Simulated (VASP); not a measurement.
Input of a VASP 6.6.1 run:

Contents of INCAR:

```
ALGO     = Normal         # electronic algorithm
DIPOL    = 0.5 0.5 0.293
EDIFF    = 1E-6           # SCF threshold, eV
ENCUT    = 520            # plane-wave cutoff, eV
GGA      = PE             # functional
IDIPOL   = 3            
ISIF     = 2              # what is computed and relaxed
ISMEAR   = 0              # smearing method
LASPH    = T              # aspherical terms in the spheres
LCHARG   = T              # write CHGCAR
LDIPOL   = T            
LELF     = T              # ELF
LREAL    = F              # projectors in reciprocal space
LVACPOTAV= T            
LVHAR    = T            
LWAVE    = F              # write WAVECAR
NBANDS   = 80             # bands
NELM     = 60             # most SCF steps
PREC     = Accurate       # precision mode
SIGMA    = 0.1            # smearing width, eV
```

The input KPOINTS:

```
k-points
0
Gamma
  5 5 1
```

POSCAR

```
Cu6H
1.0
    5.1332392722      0.0000000000      0.0000000000
    0.0000000000      5.1332392722      0.0000000000
    0.0000000000      0.0000000000     21.5289058579
Cu H
12 2
Direct
    0.2500000000      0.2500000000      0.1857967157
    0.2500000000      0.7500000000      0.1857967157
    0.7500000000      0.2500000000      0.1857967157
    0.7500000000      0.7500000000      0.1857967157
    0.0000000000      0.0000000000      0.2677566944
    0.0000000000      0.5000000000      0.2677566944
    0.5000000000      0.0000000000      0.2677566944
    0.5000000000      0.5000000000      0.2677566944
    0.2500000000      0.2500000000      0.3497114952
    0.2500000000      0.7500000000      0.3497114952
    0.7500000000      0.2500000000      0.3497114952
    0.7500000000      0.7500000000      0.3497114952
    0.1769467133      1.0000000000      0.4449323120
    0.3230532867      1.0000000000      0.4449323120
```

Potentials or basis: VASP PAW PBE potentials, release 64 (Cu, H).

Run with:

```console
$ cat potpaw_PBE.64/Cu/POTCAR potpaw_PBE.64/H/POTCAR > POTCAR
$ mpirun -np 1 vasp_std > vasp.out
```

Task: Estimate the largest force.

Result: 0.469 eV/Å.

Task: What does it give for the band gap on the k mesh?

Result: Zero (bands 67 and 68 overlap by 1.08 eV).

Forces on the atoms (eV/Å):
```
Cu   0.000 -0.006 -0.046
Cu   0.000  0.006 -0.046
Cu   0.000 -0.004 -0.024
Cu   0.000  0.004 -0.024
Cu   0.006  0.000 -0.020
Cu   0.027  0.000  0.030
Cu  -0.006  0.000 -0.020
Cu  -0.027  0.000  0.030
Cu   0.000  0.099 -0.049
Cu   0.000 -0.099 -0.049
Cu   0.000  0.046 -0.058
Cu   0.000 -0.046 -0.058
H   -0.438  0.000  0.167
H    0.438  0.000  0.167
```

Timing: the PBE single point behind this (14 atoms in its input) needed 15 min on one MPI rank of Intel Xeon 6975P-C (Granite Rapids). The host was shared, so the time is rough.
